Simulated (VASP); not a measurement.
A run of VASP 6.6.1 is set up as follows.

The input POSCAR:

```
Al2O3
1.0
    4.7135227740     -2.6865918020      0.0000000000
    4.7135227740      2.6865918020      0.0000000000
    0.0000000000      0.0000000000      4.9296434453
Al O
4 6
Direct
    0.9925494338      0.6712779167      0.9317266321
    0.3287220833      0.0074505662      0.9317266321
    0.6712779167      0.9925494338      0.4317266321
    0.0074505662      0.3287220833      0.4317266321
    0.7808976515      0.2191023485      0.4891345020
    0.8987415551      0.6590555385      0.5875761169
    0.3409444615      0.1012584449      0.5875761169
    0.6590555385      0.8987415551      0.0875761169
    0.1012584449      0.3409444615      0.0875761169
    0.2191023485      0.7808976515      0.9891345020
```

The input INCAR.step1:

```
PREC = Accurate ; ENCUT = 660
ISMEAR = 0 ; SIGMA = 0.05
LREAL = F ; LASPH = T
NELM = 120 ; NBANDS = 35
GGA = PE ; ALGO = Normal
EDIFF = 1E-5 ; LWAVE = T
LCHARG = F ; GGA_COMPAT = F
```

Contents of INCAR.step2:

```
PREC = Accurate ; ENCUT = 660
EDIFF = 1E-6 ; ISMEAR = 0
SIGMA = 0.05 ; LREAL = F
LASPH = T ; NELM = 120
ALGO = Normal ; ISIF = 2
LWAVE = F ; LCHARG = F
METAGGA = R2SCAN ; LMIXTAU = T
NBANDS = 35 ; ISTART = 1
GGA_COMPAT = F
```

Contents of KPOINTS:

```
Automatic mesh
0
Gamma
  6 6 6
```

Potentials or basis: VASP PAW PBE potentials, release 64 (Al, O).

Launch:

```bash
$ cat potpaw_PBE.64/Al/POTCAR potpaw_PBE.64/O/POTCAR > POTCAR
$ cp INCAR.step1 INCAR
$ mpirun -np 1 vasp_std > vasp.out
$ cp INCAR.step2 INCAR
$ mpirun -np 1 vasp_std > vasp.out
```

Problem. What does it give for the pressure?

Solution. 9.3 GPa.

Problem. Predict the largest force.

Solution. 0.885 eV/Å.

Forces in eV/Å, atoms in the order of the input:
```
Al  -0.715  0.137 -0.504
Al   0.715  0.137 -0.504
Al  -0.715 -0.137 -0.504
Al   0.715 -0.137 -0.504
O    0.000  0.530  0.346
O    0.191 -0.062  0.331
O   -0.191 -0.062  0.331
O    0.191  0.062  0.331
O   -0.191  0.062  0.331
O    0.000 -0.530  0.346
```

Caveat: the cell differs from its parent crystal (strain -0.0250 x Voigt [1, 1, 0, 0, 0, 0]); the stress differs along the axes, from 3 to 16 GPa; the PAW data sets were made with another functional, which shifts forces and pressure a little.

Cost: the r2SCAN single point behind this (10 atoms in its input) took 29 min of wall time on one MPI rank of Intel Xeon 8259CL. The host was shared with other jobs, which can slow a run.
